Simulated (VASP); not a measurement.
Input of a VASP 6.6.1 run:

INCAR

```
PREC     = Accurate       # precision mode
ENCUT    = 520            # plane-wave cutoff, eV
EDIFF    = 1E-7           # SCF threshold, eV
ISMEAR   = 0              # smearing method
SIGMA    = 0.1            # smearing width, eV
LREAL    = F              # projectors in reciprocal space
LASPH    = T              # aspherical terms in the spheres
NELM     = 100            # most SCF steps
ALGO     = Normal         # electronic algorithm
ISIF     = 2              # what is computed and relaxed
LWAVE    = F              # write WAVECAR
LCHARG   = F              # write CHGCAR
GGA      = PE             # functional
NBANDS   = 26             # bands
```

File KPOINTS:

```
Automatic mesh
0
Gamma
  6 6 6
```

File POSCAR:

```
Be2ZnSe3
1.0
   -1.8863858900      1.8863858900      8.0032575100
    1.8863858900     -1.8863858900      8.0032575100
    1.8863858900      1.8863858900     -8.0032575100
Be Zn Se
2 1 3
Direct
    0.8333333300      0.8333333300      0.0000000000
    0.1666666700      0.1666666700      0.0000000000
    0.5000000000      0.5000000000      0.0000000000
    0.4166666700      0.9166666700      0.5000000000
    0.0833333300      0.5833333300      0.5000000000
    0.7500000000      0.2500000000      0.5000000000
```

Potentials or basis: VASP PAW PBE potentials, release 64 (Be, Zn, Se).

The run is started by

```sh
$ cat potpaw_PBE.64/Be/POTCAR potpaw_PBE.64/Zn/POTCAR potpaw_PBE.64/Se/POTCAR > POTCAR
$ mpirun -np 1 vasp_std > vasp.out
```

Estimate the largest force.

2.141 eV/Å.

Predict the pressure.

3.0 GPa.

Forces on the atoms (eV/Å):
```
Be   0.000  0.000 -0.057
Be   0.000  0.000  0.057
Zn   0.000  0.000  0.000
Se   0.000  0.000 -2.141
Se   0.000  0.000  2.141
Se   0.000  0.000  0.000
```

Caveat: the cell stands under pressure; forces of over 1 eV/Å act on the atoms, so gaps and moduli don't describe the material at rest.

Cost: the PBE single point behind this (6 atoms in its input) took 4.5 min on one MPI rank of AMD EPYC 9R45 (Zen 5). The host was shared, so the time is rough.
